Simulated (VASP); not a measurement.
# Ge3I (Pm-3m) in VASP: single point with PBE

Aim: the single point of Ge3I with PBE.

All numbers are computed with VASP 6.6.1; they aren't measurements. Logs are shortened: lines on timing, memory, paths and dates and some standing lists are left out, and cuts for length are marked.

## Step 1: The cell of the first run

The structure is cubic, space group Pm-3m (No. 221). Conventional cell: a = 5.681 Å, b = 5.681 Å, c = 5.681 Å, α = 90.00°, β = 90.00°, γ = 90.00°. Ge (site symmetry 4/mmm) has 2 I at 2.84 Å within 3.7 Å. Within 3.7 Å of I (site symmetry m-3m) lie 6 Ge at 2.84 Å.

The cell was generated, and may not be a known phase.

## Step 2: Single point, PBE

The input, INCAR:

```
SYSTEM = Ge3I
PREC = Accurate
ENCUT = 500
EDIFF = 1E-6
ISMEAR = 0
SIGMA = 0.2
LREAL = .FALSE.
LASPH = .TRUE.
NELM = 120
ALGO = Normal
ISIF = 2
LWAVE = .FALSE.
LCHARG = .TRUE.
GGA = PE
LELF = .TRUE.
LVHAR = .TRUE.
NBANDS = 32
GGA_COMPAT = .FALSE.
```

The input, KPOINTS:

```
regular mesh
0
G
  4 4 4
  0 0 0
```

The input, POSCAR:

```
Ge3I
1.0
    5.6806048011      0.0000000000      0.0000000000
    0.0000000000      5.6806048011      0.0000000000
    0.0000000000      0.0000000000      5.6806048011
Ge I
3 1
Direct
    0.0000000000      0.5000000000      0.5000000000
    0.5000000000      0.0000000000      0.5000000000
    0.5000000000      0.5000000000      0.0000000000
    0.5000000000      0.5000000000      0.5000000000
```

Potentials or basis: VASP PAW PBE potentials, release 64 (Ge_d, I).

On the command line:

```sh
$ cat potpaw_PBE.64/Ge_d/POTCAR potpaw_PBE.64/I/POTCAR > POTCAR
$ mpirun -np 1 vasp_std > vasp.out
```

OUTCAR:

```text
SYSTEM = Ge3I
   PREC = Accurate
   ENCUT = 500
   EDIFF = 1E-6
   ISMEAR = 0
   LREAL = .FALSE.
   LASPH = .TRUE.
   NELM = 120
   ISIF = 2
   GGA = PE

 ion  position               nearest neighbor table
   1  0.000  0.500  0.500-   4 2.84   4 2.84
   2  0.500  0.000  0.500-   4 2.84   4 2.84
   3  0.500  0.500  0.000-   4 2.84   4 2.84
   4  0.500  0.500  0.500-   1 2.84   2 2.84   3 2.84   3 2.84   2 2.84   1 2.84

  LATTYP: Found a simple cubic cell.
 ALAT       =     5.6806048011

  Lattice vectors:

 A1 = (   5.6806048011,   0.0000000000,   0.0000000000)
 A2 = (   0.0000000000,   5.6806048011,   0.0000000000)
 A3 = (   0.0000000000,   0.0000000000,   5.6806048011)

Analysis of symmetry for initial positions (statically):
=====================================================================
 Subroutine PRICEL returns:
 Original cell was already a primitive cell.

 Routine SETGRP: Setting up the symmetry group for a
 simple cubic supercell.

 Subroutine GETGRP returns: Found 48 space group operations
 (whereof 48 operations were pure point group operations)
 out of a pool of 48 trial point group operations.

The static configuration has the point symmetry O_h .

Analysis of symmetry for dynamics (positions and initial velocities):
=====================================================================
 Subroutine PRICEL returns:
 Original cell was already a primitive cell.

 Routine SETGRP: Setting up the symmetry group for a
 simple cubic supercell.

 Subroutine GETGRP returns: Found 48 space group operations
 (whereof 48 operations were pure point group operations)
 out of a pool of 48 trial point group operations.

The dynamic configuration has the point symmetry O_h .

 Subroutine INISYM returns: Found 48 space group operations
 (whereof 48 operations are pure point group operations),
 and found     1 'primitive' translations

----------------------------------------------------------------------------------------

                                     Primitive cell

  volume of cell :     183.3090

  direct lattice vectors                    reciprocal lattice vectors
     5.680604801  0.000000000  0.000000000     0.176037594  0.000000000  0.000000000
     0.000000000  5.680604801  0.000000000     0.000000000  0.176037594  0.000000000
     0.000000000  0.000000000  5.680604801     0.000000000  0.000000000  0.176037594

  length of vectors
     5.680604801  5.680604801  5.680604801     0.176037594  0.176037594  0.176037594

  position of ions in fractional coordinates (direct lattice)
     0.000000000  0.500000000  0.500000000
     0.500000000  0.000000000  0.500000000
     0.500000000  0.500000000  0.000000000
     0.500000000  0.500000000  0.500000000

  ion indices of the primitive-cell ions
   primitive index   ion index
                 1           1
                 2           2
                 3           3
                 4           4

----------------------------------------------------------------------------------------

 KPOINTS: regular mesh

Automatic generation of k-mesh.
 Grid dimensions read from file:
 generate k-points for:    4    4    4

 Generating k-lattice:

  Cartesian coordinates                     Fractional coordinates (reciprocal lattice)
     0.044009398  0.000000000  0.000000000     0.250000000  0.000000000  0.000000000
     0.000000000  0.044009398  0.000000000     0.000000000  0.250000000  0.000000000
     0.000000000  0.000000000  0.044009398     0.000000000  0.000000000  0.250000000

  Length of vectors
     0.044009398  0.044009398  0.044009398

  Shift w.r.t. Gamma in fractional coordinates (k-lattice)
     0.000000000  0.000000000  0.000000000

 Subroutine IBZKPT returns following result:
 ===========================================

 Found     10 irreducible k-points:

 Following reciprocal coordinates:
            Coordinates               Weight
  0.000000  0.000000  0.000000      1.000000
  0.250000  0.000000  0.000000      6.000000
  0.500000  0.000000  0.000000      3.000000
  0.250000  0.250000  0.000000     12.000000
  0.500000  0.250000  0.000000     12.000000
  0.500000  0.500000  0.000000      3.000000
  0.250000  0.250000  0.250000      8.000000
  0.500000  0.250000  0.250000     12.000000
  0.500000  0.500000  0.250000      6.000000
  0.500000  0.500000  0.500000      1.000000
   k-points           NKPTS =     10   k-points in BZ     NKDIM =     10   number of bands    NBANDS=     32
   number of dos      NEDOS =    301   number of ions     NIONS =      4
   total plane-waves  NPLWV =  74088
   dimension x,y,z NGX =    42 NGY =   42 NGZ =   42
   dimension x,y,z NGXF=    84 NGYF=   84 NGZF=   84
   ions per type =               3   1
   NGX,Y,Z   is equivalent  to a cutoff of  12.29, 12.29, 12.29 a.u.
   NGXF,Y,Z  is equivalent  to a cutoff of  24.58, 24.58, 24.58 a.u.
 SYSTEM =  Ge3I
   PREC   = accura    normal or accurate (medium, high low for compatibility)
   ISTART =      0    job   : 0-new  1-cont  2-samecut
   ICHARG =      2    charge: 1-file 2-atom 10-const
   ISPIN  =      1    spin polarized calculation?
   LNONCOLLINEAR =      F non collinear calculations
   LSORBIT =      F    spin-orbit coupling
   LASPH  =      T    aspherical Exc in radial PAW
   ENCUT  =  500.0 eV  36.75 Ry    6.06 a.u.  10.36 10.36 10.36*2*pi/ulx,y,z
   NELM   =    120;   NELMIN=  2; NELMDL= -5     # of ELM steps
   EDIFF  = 0.1E-05   stopping-criterion for ELM
   LREAL  =      F    real-space projection
   EDIFFG = 0.1E-04   stopping-criterion for IOM
   NSW    =      0    number of steps for IOM
   IBRION =     -1    ionic relax: 0-MD 1-quasi-New 2-CG
   NFREE  =      0    steps in history (QN), initial steepest desc. (CG)
   ISIF   =      2    stress and relaxation
   ISYM   =      2    0-nonsym 1-usesym 2-fastsym
   POTIM  = 0.5000    time-step for ionic-motion
   TEBEG  =    0.0;   TEEND  =   0.0 temperature during run
   PSTRESS=    0.0 pullay stress
   NELECT =      49.0000    total number of electrons
   NUPDOWN=      -1.0000    fix difference up-down
   EMIN   =  10.00;   EMAX   =-10.00  energy-range for DOS
   EFERMI =   0.00;   METHOD = LEGACY
   ISMEAR =     0;   SIGMA  =   0.20  broadening in eV -4-tet -1-fermi 0-gaus
   EFERMI_NEDOS =   21; number of points for ismear=-14 and -15
   IALGO  =     38    algorithm
   IMIX   =      4    mixing-type and parameters
     AMIX     =   0.40;   BMIX     =  1.00
     AMIX_MAG =   1.60;   BMIX_MAG =  1.00
  volume/ion in A,a.u.               =      45.83       309.26
  Fermi-wavevector in a.u.,A,eV,Ry     =   1.054579  1.992865 15.131529  1.112136
  Thomas-Fermi vector in A             =   2.189744
   LORBIT       =      0    0 simple, 1 ext, 2 COOP (PROOUT), +10 PAW based schemes
   GGA     = PE    functional components
   LHFCALC =     F    Hartree Fock is set to
   AEXX    =    0.0000 exact exchange contribution
   IVDW    =     0    specifies the selected vdW correction
   LEPSILON=     F    determine dielectric tensor
   LRPA    =     F    only Hartree local field effects (RPA)
 non-spin polarized calculation
 Gauss-broadening in eV      SIGMA  =   0.20
  energy-cutoff  :      500.00
  volume of cell :      183.31
 maximum number of plane-waves:      4700
 NGX is ok and might be reduce to    42

 number of electron      48.9999895 magnetization

 Free energy of the ion-electron system (eV)
  ---------------------------------------------------
  ext. energy  EPLUGINS =         0.00000000
  ---------------------------------------------------
  free energy    TOTEN  =        -9.05376176 eV

  energy without entropy =       -8.89792768  energy(sigma->0) =       -8.97584472

 E-fermi :   1.4228     XC(G=0):  -7.0922

 val. band max:        1.4140679419   @ k =   0.5000   0.5000   0.5000
 cond. band min:       1.4955932416   @ k =   0.5000   0.2500   0.0000
 fundamental gap:      0.0815252998
 Fermi energy:         1.4227815279

 k-point     1 :       0.0000    0.0000    0.0000
  band No.  band energies     occupation
      1     -23.9460      2.00000
      2     -23.9322      2.00000
      3     -23.9322      2.00000
      4     -23.9038      2.00000
      5     -23.9038      2.00000
      6     -23.9038      2.00000
[... 24 lines left out ...]
     31       5.5399      0.00000
     32       5.5399      0.00000

 k-point     2 :       0.2500    0.0000    0.0000
  band No.  band energies     occupation
      1     -23.9442      2.00000
      2     -23.9336      2.00000
      3     -23.9322      2.00000
      4     -23.9038      2.00000
      5     -23.9029      2.00000
      6     -23.9029      2.00000
[... 24 lines left out ...]
     31       5.7327      0.00000
     32       6.4171      0.00000

 k-point     3 :       0.5000    0.0000    0.0000
  band No.  band energies     occupation
      1     -23.9414      2.00000
      2     -23.9359      2.00000
      3     -23.9322      2.00000
      4     -23.9038      2.00000
      5     -23.9005      2.00000
      6     -23.9005      2.00000
[... 24 lines left out ...]
     31       6.4167      0.00000
     32       6.4353      0.00000

 k-point     4 :       0.2500    0.2500    0.0000
  band No.  band energies     occupation
      1     -23.9425      2.00000
      2     -23.9341      2.00000
      3     -23.9330      2.00000
      4     -23.9030      2.00000
      5     -23.9027      2.00000
      6     -23.9021      2.00000
[... 24 lines left out ...]
     31       6.1872      0.00000
     32       6.4345      0.00000

 k-point     5 :       0.5000    0.2500    0.0000
  band No.  band energies     occupation
      1     -23.9399      2.00000
      2     -23.9360      2.00000
      3     -23.9333      2.00000
      4     -23.9029      2.00000
      5     -23.9005      2.00000
      6     -23.9005      2.00000
[... 24 lines left out ...]
     31       6.4495      0.00000
     32       6.9081      0.00000

 k-point     6 :       0.5000    0.5000    0.0000
  band No.  band energies     occupation
      1     -23.9368      2.00000
      2     -23.9360      2.00000
      3     -23.9360      2.00000
      4     -23.9012      2.00000
      5     -23.9004      2.00000
      6     -23.9004      2.00000
[... 24 lines left out ...]
     31       6.4656      0.00000
     32       6.8812      0.00000

 k-point     7 :       0.2500    0.2500    0.2500
  band No.  band energies     occupation
      1     -23.9410      2.00000
      2     -23.9341      2.00000
      3     -23.9341      2.00000
      4     -23.9025      2.00000
      5     -23.9020      2.00000
      6     -23.9020      2.00000
[... 24 lines left out ...]
     31       4.4178      0.00000
     32       6.1514      0.00000

 k-point     8 :       0.5000    0.2500    0.2500
  band No.  band energies     occupation
      1     -23.9387      2.00000
      2     -23.9360      2.00000
      3     -23.9341      2.00000
      4     -23.9023      2.00000
      5     -23.9007      2.00000
      6     -23.9006      2.00000
[... 24 lines left out ...]
     31       4.3170      0.00000
     32       6.0335      0.00000

 k-point     9 :       0.5000    0.5000    0.2500
  band No.  band energies     occupation
      1     -23.9364      2.00000
      2     -23.9361      2.00000
      3     -23.9361      2.00000
      4     -23.9012      2.00000
      5     -23.9009      2.00000
      6     -23.9009      2.00000
[... 24 lines left out ...]
     31       4.1790      0.00000
     32       5.5094      0.00000

 k-point    10 :       0.5000    0.5000    0.5000
  band No.  band energies     occupation
      1     -23.9361      2.00000
      2     -23.9361      2.00000
      3     -23.9361      2.00000
      4     -23.9011      2.00000
      5     -23.9011      2.00000
      6     -23.9011      2.00000
[... 24 lines left out ...]
     31       3.4601      0.00000
     32       4.9592      0.00000

------------------------ aborting loop because EDIFF is reached ----------------------------------------

  FORCE on cell =-STRESS in cart. coord.  units (eV):
  Direction    XX          YY          ZZ          XY          YZ          ZX
  --------------------------------------------------------------------------------------
  -------------------------------------------------------------------------------------
  Total        0.1723612      0.1723612      0.1723612      0.0000000      0.0000000     -0.0000000
  in kB        1.5064902      1.5064902      1.5064902      0.0000000      0.0000000     -0.0000000
  external PRESSURE =       1.5064902 kB  Pullay stress =       0.0000000 kB

 VOLUME and BASIS-vectors are now :
 -----------------------------------------------------------------------------
  energy-cutoff  :      500.00
  volume of cell :      183.31
      direct lattice vectors                 reciprocal lattice vectors
     5.680604801  0.000000000  0.000000000     0.176037594  0.000000000  0.000000000
     0.000000000  5.680604801  0.000000000     0.000000000  0.176037594  0.000000000
     0.000000000  0.000000000  5.680604801     0.000000000  0.000000000  0.176037594

 POSITION                                       TOTAL-FORCE (eV/Angst)
 -----------------------------------------------------------------------------------
      0.00000      2.84030      2.84030         0.000000      0.000000      0.000000
      2.84030      0.00000      2.84030         0.000000      0.000000      0.000000
      2.84030      2.84030      0.00000         0.000000      0.000000      0.000000
      2.84030      2.84030      2.84030         0.000000      0.000000      0.000000
 -----------------------------------------------------------------------------------
    total drift:                                0.000000     -0.000000     -0.000000

  FREE ENERGIE OF THE ION-ELECTRON SYSTEM (eV)
  ---------------------------------------------------
  free  energy   TOTEN  =        -9.0537617581 eV

  energy  without entropy=       -8.8979276845  energy(sigma->0) =       -8.97584472
```

It took 51 s on 1 thread of Intel Xeon 8481C, shared host; peak memory 0.27 GiB.

Results:

```yaml
Free_energy: -9.0538 eV
Pressure: 0.2 GPa
Band_gap_on_the_k_mesh: zero (an odd number of electrons rules out a gap without spin polarisation)
```

Caveat: spin-orbit coupling is left out, which moves the levels of the heavy elements; an odd number of electrons without spin polarisation forces a metal; a magnetic or distorted state may lie lower.

The gap in the log of VASP goes by the Fermi energy; the results here count the filled bands.